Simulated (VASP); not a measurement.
# Mo (Im-3m) in VASP: settings compared

The runs below take Mo through electric field gradients, with LDA, PBEsol, r2SCAN.

Program: VASP 6.6.1. These are calculated values, not measurements. Logs are shortened: lines on timing, memory, paths and dates and some standing lists are left out, and cuts for length are marked.

## (1) The cell of the first run

Symmetry: Im-3m, No. 229, cubic system. Conventional cell: a = 3.117 Å, b = 3.117 Å, c = 3.117 Å, α = 90.00°, β = 90.00°, γ = 90.00°. Within 3.6 Å of Mo (site symmetry m-3m) lie 14 Mo at 2.70 to 3.12 Å.

## (2) Electric field gradients, LDA (15.15 Å³/atom)

File INCAR:

```
SYSTEM = Mo
  PREC = Accurate
  ENCUT = 400
  EDIFF = 1E-8
  ISMEAR = -1
  SIGMA = 0.03
  LREAL = .FALSE.
  LASPH = .TRUE.
  NELM = 120
  ALGO = Normal
  ISIF = 2
  LWAVE = .FALSE.
  LCHARG = .FALSE.
  GGA = CA
  LEFG = .TRUE.
  NBANDS = 13
  GGA_COMPAT = .FALSE.
```

File KPOINTS:

```
regular mesh
0
G
  16 16 16
  0 0 0
```

File POSCAR:

```
Mo
1.0
   -1.5586769647      1.5586769647      1.5586769647
    1.5586769647     -1.5586769647      1.5586769647
    1.5586769647      1.5586769647     -1.5586769647
Mo
1
Direct
    0.0000000000      0.0000000000      0.0000000000
```

Potentials or basis: VASP PAW LDA potentials, release 64 (Mo_sv).

Command:

```sh
$ cat potpaw_LDA.64/Mo_sv/POTCAR > POTCAR
$ mpirun -np 1 vasp_std > vasp.out
```

OUTCAR:

```text
SYSTEM = Mo
   PREC = Accurate
   ENCUT = 400
   EDIFF = 1E-8
   ISMEAR = -1
   LREAL = .FALSE.
   LASPH = .TRUE.
   NELM = 120
   ISIF = 2
   GGA = CA

 ion  position               nearest neighbor table
   1  0.000  0.000  0.000-

  LATTYP: Found a body centered cubic cell.
 ALAT       =     3.1173539294

  Lattice vectors:

 A1 = (  -1.5586769647,   1.5586769647,   1.5586769647)
 A2 = (   1.5586769647,  -1.5586769647,   1.5586769647)
 A3 = (   1.5586769647,   1.5586769647,  -1.5586769647)

Analysis of symmetry for initial positions (statically):
=====================================================================
 Subroutine PRICEL returns:
 Original cell was already a primitive cell.

 Routine SETGRP: Setting up the symmetry group for a
 body centered cubic supercell.

 Subroutine GETGRP returns: Found 48 space group operations
 (whereof 48 operations were pure point group operations)
 out of a pool of 48 trial point group operations.

The static configuration has the point symmetry O_h .

Analysis of symmetry for dynamics (positions and initial velocities):
=====================================================================
 Subroutine PRICEL returns:
 Original cell was already a primitive cell.

 Routine SETGRP: Setting up the symmetry group for a
 body centered cubic supercell.

 Subroutine GETGRP returns: Found 48 space group operations
 (whereof 48 operations were pure point group operations)
 out of a pool of 48 trial point group operations.

The dynamic configuration has the point symmetry O_h .

 Subroutine INISYM returns: Found 48 space group operations
 (whereof 48 operations are pure point group operations),
 and found     1 'primitive' translations

----------------------------------------------------------------------------------------

                                     Primitive cell

  volume of cell :      15.1471

  direct lattice vectors                    reciprocal lattice vectors
    -1.558676965  1.558676965  1.558676965     0.000000000  0.320784878  0.320784878
     1.558676965 -1.558676965  1.558676965     0.320784878  0.000000000  0.320784878
     1.558676965  1.558676965 -1.558676965     0.320784878  0.320784878  0.000000000

  length of vectors
     2.699707695  2.699707695  2.699707695     0.453658325  0.453658325  0.453658325

  position of ions in fractional coordinates (direct lattice)
     0.000000000  0.000000000  0.000000000

  ion indices of the primitive-cell ions
   primitive index   ion index
                 1           1

----------------------------------------------------------------------------------------

 KPOINTS: regular mesh

Automatic generation of k-mesh.
 Grid dimensions read from file:
 generate k-points for:   16   16   16

 Generating k-lattice:

  Cartesian coordinates                     Fractional coordinates (reciprocal lattice)
     0.000000000  0.020049055  0.020049055     0.062500000  0.000000000  0.000000000
     0.020049055  0.000000000  0.020049055     0.000000000  0.062500000  0.000000000
     0.020049055  0.020049055  0.000000000     0.000000000  0.000000000  0.062500000

  Length of vectors
     0.028353645  0.028353645  0.028353645

  Shift w.r.t. Gamma in fractional coordinates (k-lattice)
     0.000000000  0.000000000  0.000000000

 Subroutine IBZKPT returns following result:
 ===========================================

 Found    145 irreducible k-points:

 Following reciprocal coordinates:
            Coordinates               Weight
  0.000000  0.000000  0.000000      1.000000
  0.062500  0.000000  0.000000     12.000000
  0.125000  0.000000  0.000000     12.000000
  0.187500  0.000000  0.000000     12.000000
  0.250000  0.000000  0.000000     12.000000
  0.312500  0.000000  0.000000     12.000000
[... 16 lines left out ...]
  0.187500  0.187500  0.000000     24.000000
  0.250000  0.187500  0.000000     48.000000
 [... further k-points ...]
   k-points           NKPTS =    145   k-points in BZ     NKDIM =    145   number of bands    NBANDS=     13
   number of dos      NEDOS =    301   number of ions     NIONS =      1
   total plane-waves  NPLWV =   5832
   dimension x,y,z NGX =    18 NGY =   18 NGZ =   18
   dimension x,y,z NGXF=    36 NGYF=   36 NGZF=   36
   ions per type =               1
   NGX,Y,Z   is equivalent  to a cutoff of  11.08, 11.08, 11.08 a.u.
   NGXF,Y,Z  is equivalent  to a cutoff of  22.17, 22.17, 22.17 a.u.
 SYSTEM =  Mo
   PREC   = accura    normal or accurate (medium, high low for compatibility)
   ISTART =      0    job   : 0-new  1-cont  2-samecut
   ICHARG =      2    charge: 1-file 2-atom 10-const
   ISPIN  =      1    spin polarized calculation?
   LNONCOLLINEAR =      F non collinear calculations
   LSORBIT =      F    spin-orbit coupling
   LASPH  =      T    aspherical Exc in radial PAW
   ENCUT  =  400.0 eV  29.40 Ry    5.42 a.u.   4.40  4.40  4.40*2*pi/ulx,y,z
   NELM   =    120;   NELMIN=  2; NELMDL= -5     # of ELM steps
   EDIFF  = 0.1E-07   stopping-criterion for ELM
   LREAL  =      F    real-space projection
   EDIFFG = 0.1E-06   stopping-criterion for IOM
   NSW    =      0    number of steps for IOM
   IBRION =     -1    ionic relax: 0-MD 1-quasi-New 2-CG
   NFREE  =      0    steps in history (QN), initial steepest desc. (CG)
   ISIF   =      2    stress and relaxation
   ISYM   =      2    0-nonsym 1-usesym 2-fastsym
   POTIM  = 0.5000    time-step for ionic-motion
   TEBEG  =    0.0;   TEEND  =   0.0 temperature during run
   PSTRESS=    0.0 pullay stress
   NELECT =      14.0000    total number of electrons
   NUPDOWN=      -1.0000    fix difference up-down
   EMIN   =  10.00;   EMAX   =-10.00  energy-range for DOS
   EFERMI =   0.00;   METHOD = LEGACY
   ISMEAR =    -1;   SIGMA  =   0.03  broadening in eV -4-tet -1-fermi 0-gaus
   EFERMI_NEDOS =   21; number of points for ismear=-14 and -15
   IALGO  =     38    algorithm
   IMIX   =      4    mixing-type and parameters
     AMIX     =   0.40;   BMIX     =  1.00
     AMIX_MAG =   1.60;   BMIX_MAG =  1.00
  volume/ion in A,a.u.               =      15.15       102.22
  Fermi-wavevector in a.u.,A,eV,Ry     =   1.594684  3.013516 34.599862  2.543018
  Thomas-Fermi vector in A             =   2.692720
   LORBIT       =      0    0 simple, 1 ext, 2 COOP (PROOUT), +10 PAW based schemes
   GGA     = CA    functional components
   LHFCALC =     F    Hartree Fock is set to
   AEXX    =    0.0000 exact exchange contribution
   IVDW    =     0    specifies the selected vdW correction
   LEPSILON=     F    determine dielectric tensor
   LRPA    =     F    only Hartree local field effects (RPA)
 non-spin polarized calculation
  energy-cutoff  :      400.00
  volume of cell :       15.15
 maximum number of plane-waves:       285
 NGX is ok and might be reduce to    18
   NGX =  9   NGY =  9   NGZ =  9

 number of electron      13.9999992 magnetization

 Free energy of the ion-electron system (eV)
  ---------------------------------------------------
  ext. energy  EPLUGINS =         0.00000000
  ---------------------------------------------------
  free energy    TOTEN  =       -12.13605431 eV

  energy without entropy =      -12.13481448  energy(sigma->0) =      -12.13543440

 E-fermi :  13.0020     XC(G=0): -13.7794

 val. band max:       13.0014513825   @ k =  -0.1250   0.1250   0.1250
 cond. band min:      13.0291634428   @ k =   0.1875   0.0000   0.0000
 fundamental gap:      0.0277120603
 Fermi energy:        13.0019937162

 k-point     1 :       0.0000    0.0000    0.0000
  band No.  band energies     occupation
      1     -47.9497      2.00000
      2     -21.3135      2.00000
      3     -21.3135      2.00000
      4     -21.3135      2.00000
      5       5.6547      2.00000
      6      11.5516      2.00000
      7      11.5516      2.00000
      8      11.5516      2.00000
      9      14.6699      0.00000
     10      14.6699      0.00000
     11      27.8527      0.00000
     12      27.8527      0.00000
     13      27.8527      0.00000
[... 353 lines left out ...]
 k-point    24 :       0.2500    0.1875    0.0000
  band No.  band energies     occupation
      1     -47.6778      2.00000
      2     -22.5477      2.00000
      3     -21.8260      2.00000
      4     -21.4522      2.00000
      5       8.6806      2.00000
      6       9.9398      2.00000
      7      11.1650      2.00000
      8      14.0908      0.00000
      9      15.4898      0.00000
     10      17.8503      0.00000
     11      26.5043      0.00000
     12      28.0615      0.00000
     13      30.9538      0.00000

 [... further k-points ...]

------------------------ aborting loop because EDIFF is reached ----------------------------------------

  FORCE on cell =-STRESS in cart. coord.  units (eV):
  Direction    XX          YY          ZZ          XY          YZ          ZX
  --------------------------------------------------------------------------------------
  -------------------------------------------------------------------------------------
  Total       -0.1254163     -0.1254163     -0.1254163      0.0000000      0.0000000      0.0000000
  in kB      -13.2658888    -13.2658888    -13.2658888      0.0000000      0.0000000      0.0000000
  external PRESSURE =     -13.2658888 kB  Pullay stress =       0.0000000 kB

 VOLUME and BASIS-vectors are now :
 -----------------------------------------------------------------------------
  energy-cutoff  :      400.00
  volume of cell :       15.15
      direct lattice vectors                 reciprocal lattice vectors
    -1.558676965  1.558676965  1.558676965     0.000000000  0.320784878  0.320784878
     1.558676965 -1.558676965  1.558676965     0.320784878  0.000000000  0.320784878
     1.558676965  1.558676965 -1.558676965     0.320784878  0.320784878  0.000000000

 POSITION                                       TOTAL-FORCE (eV/Angst)
 -----------------------------------------------------------------------------------
      0.00000      0.00000      0.00000        -0.000000     -0.000000      0.000000
 -----------------------------------------------------------------------------------
    total drift:                                0.000000      0.000000      0.000000

  FREE ENERGIE OF THE ION-ELECTRON SYSTEM (eV)
  ---------------------------------------------------
  free  energy   TOTEN  =       -12.1360543139 eV

  energy  without entropy=      -12.1348144803  energy(sigma->0) =      -12.13543440

 Electric field gradients (V/A^2)
---------------------------------------------------------------------
 ion       V_xx      V_yy      V_zz      V_xy      V_xz      V_yz
---------------------------------------------------------------------
   1       0.000     0.000     0.000    -0.001    -0.001    -0.001
---------------------------------------------------------------------

 Electric field gradients after diagonalization (V/A^2)
 (convention: |V_zz| > |V_xx| > |V_yy|)
----------------------------------------------------------------------
 ion       V_xx      V_yy      V_zz     asymmetry (V_yy - V_xx)/ V_zz
----------------------------------------------------------------------
   1       0.001     0.001    -0.003       0.000
----------------------------------------------------------------------

           NMR quadrupolar parameters

 Cq : quadrupolar parameter    Cq=e*Q*V_zz/h
 eta: asymmetry parameters     (V_yy - V_xx)/ V_zz
 Q  : nuclear electric quadrupole moment in mb (millibarn)
----------------------------------------------------------------------
 ion       Cq(MHz)       eta       Q (mb)
----------------------------------------------------------------------
   1      -0.000       0.000       1.000
----------------------------------------------------------------------
```

Run time: 6.6 s. Hardware: 1 thread of Intel Xeon 6975P-C (Granite Rapids), shared host; peak memory 0.12 GiB.

Results:

| Item | Value |
| --- | --- |
| Free energy | -12.1361 eV |
| Pressure | -1.3 GPa |
| Band gap on the k mesh | zero (bands 7 and 8 overlap by 5.63 eV) |
| Largest electric field gradient by atom | under 0.05 V/Å² on every atom |

(Part 1 of 3 ends here.)

The gap in the log of VASP goes by the Fermi energy; the results here count the filled bands.